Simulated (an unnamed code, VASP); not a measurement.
## One calculation of CaO, two programs

Contents of INCAR:

```
SYSTEM = CaO
  ALGO = Normal
  EDIFF = 1E-6
  ENCUT = 600
  GGA = PS
  GGA_COMPAT = .FALSE.
  ISIF = 2
  ISMEAR = 0
  LASPH = .TRUE.
  LCHARG = .TRUE.
  LELF = .TRUE.
  LREAL = .FALSE.
  LVHAR = .TRUE.
  LWAVE = .FALSE.
  NBANDS = 15
  NELM = 120
  PREC = Accurate
  SIGMA = 0.02
```

File KPOINTS:

```
k-points
0
G
  8 8 8
  0 0 0
```

The input POSCAR:

```
CaO
1.0
    0.0000000000      2.3835809375      2.3835809375
    2.3835809375      0.0000000000      2.3835809375
    2.3835809375      2.3835809375      0.0000000000
Ca O
1 1
Direct
    0.0000000000      0.0000000000      0.0000000000
    0.5000000000      0.5000000000      0.5000000000
```

Input for the unnamed code:

```yaml
crystal:
  lattice:
    - [0.0, 2.3835809375, 2.3835809375]
    - [2.3835809375, 0.0, 2.3835809375]
    - [2.3835809375, 2.3835809375, 0.0]
  atoms:
    - { symbol: Ca, position: [0.0, 0.0, 0.0] }
    - { symbol: O, position: [0.5, 0.5, 0.5] }
basis:
  ecutwfc: 420
kpoints:
  mp_grid: { grid: [8, 8, 8] }
  band_path:
    path:
      - [[0.0, 0.0, 0.0], [0.5, 0.0, 0.5], [0.625, 0.25, 0.625]]
      - [[0.375, 0.375, 0.75], [0.0, 0.0, 0.0], [0.5, 0.5, 0.5], [0.5, 0.25, 0.75], [0.5, 0.0, 0.5]]
    npoints: 10
hamiltonian:
  xc: pbesol
scf:
  occupations: { method: gaussian, width: 0.02 }
  n_extra_bands: 7
output:
  forces: true
  stress: true
  eigenvalues: true
```

Alike in both runs: task single point; functional PBEsol; k mesh 8 × 8 × 8; occupations gaussian, width 0.02 eV; no spin polarisation.

|  | VASP | unnamed code |
| --- | --- | --- |
| version | VASP 6.6.1 | unnamed code |
| potentials or method | VASP PAW PBE potentials, release 64 (Ca_sv, O) | scalar-relativistic, plane waves, PAW |
| plane-wave cutoff (eV) | 600 | 420 |
| valence electrons in the cell | 16 | 16 |

```tsv
	VASP	unnamed code	unnamed code less VASP
gap on the k mesh at the Fermi level (eV)	3.52	3.54	+0.022
least direct gap on the mesh (eV)	3.89	3.92	+0.021
pressure (GPa)	0.5	0.0	-0.53
```

VASP's potentials were made for PBE, not for PBEsol. The functional is the same, so the differences come from potentials, cutoffs and numerics.

Run times:

|  | unnamed code | VASP |
| --- | --- | --- |
| wall time | 1.1 s | not given |
| run on | 4 threads | 1 core |
| processor | Intel Xeon at 2.7 GHz | Intel Xeon 8259CL |
| launch command | `dft run input.yaml --threads 4 --pin off --max-ram 8192MiB --backend cpu --events-out ev --progress --plain --runs-dir out` | `mpirun -np 1 vasp_std > vasp.out` |

Each time is that of a single run on a shared host, so it is rough. A time includes anything else that the run computed. The unnamed code was a development build. These times show the scale of the cost.
